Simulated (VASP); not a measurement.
A run of VASP 6.6.1 is set up as follows.

File INCAR:

```
PREC = Accurate
ENCUT = 520
EDIFF = 1E-6
ISMEAR = -1
SIGMA = 0.05
LREAL = Auto
LASPH = T
NELM = 100
ALGO = Normal
ISIF = 2
LWAVE = F
LCHARG = F
GGA = PE
NBANDS = 70
```

Contents of KPOINTS:

```
Automatic mesh
0
Gamma
  2 2 2
```

File POSCAR:

```
Na16H
1.0
    8.4600000000      0.0000000000      0.0000000000
    0.0000000000      8.4600000000      0.0000000000
    0.0000000000      0.0000000000      8.4600000000
Na H
16 1
Direct
   -0.0978250591     -0.0485224586      0.0187943262
    0.5216548463     -0.0575650118     -0.0540543735
   -0.0552245863      0.4995271868     -0.0247399527
   -0.0033096927     -0.0188061466      0.4941725768
    0.2564302600      0.2542434988      0.2179432624
    0.4872104019      0.5158747045     -0.0423758865
    0.5452009456     -0.0250000000      0.4881678487
    0.7789243499      0.2433806147      0.2306382979
    0.0546217494      0.5115839243      0.4995862884
    0.2970803783      0.7729669031      0.1801773050
    0.1534515366      0.2092553191      0.8676477541
    0.4976595745      0.5099645390      0.4771749409
    0.8088770686      0.7329669031      0.2973758865
    0.7622222222      0.3133806147      0.7501063830
    0.1880851064      0.8041962175      0.7567966903
    0.7923877069      0.7104846336      0.7438534279
    0.0587234043      0.1927423168      0.3105437352
```

Potentials or basis: VASP PAW PBE potentials, release 64 (Na_pv, H).

Launch:

```bash
$ cat potpaw_PBE.64/Na_pv/POTCAR potpaw_PBE.64/H/POTCAR > POTCAR
$ mpirun -np 1 vasp_std > vasp.out
```

(1) Estimate the pressure.

(2) What does it give for the largest force?

Results:

(1) 0.6 GPa.

(2) 0.911 eV/Å.

Caveat: the k points lie up to 0.37 Å⁻¹ apart, too coarse for converged energies and pressures of a metal; the atoms stand as in a frame of molecular dynamics.

Cost: the PBE single point behind this (17 atoms in its input) took 5.3 min on one MPI rank of Intel Xeon 6975P-C (Granite Rapids). The host was shared, so the time is rough.
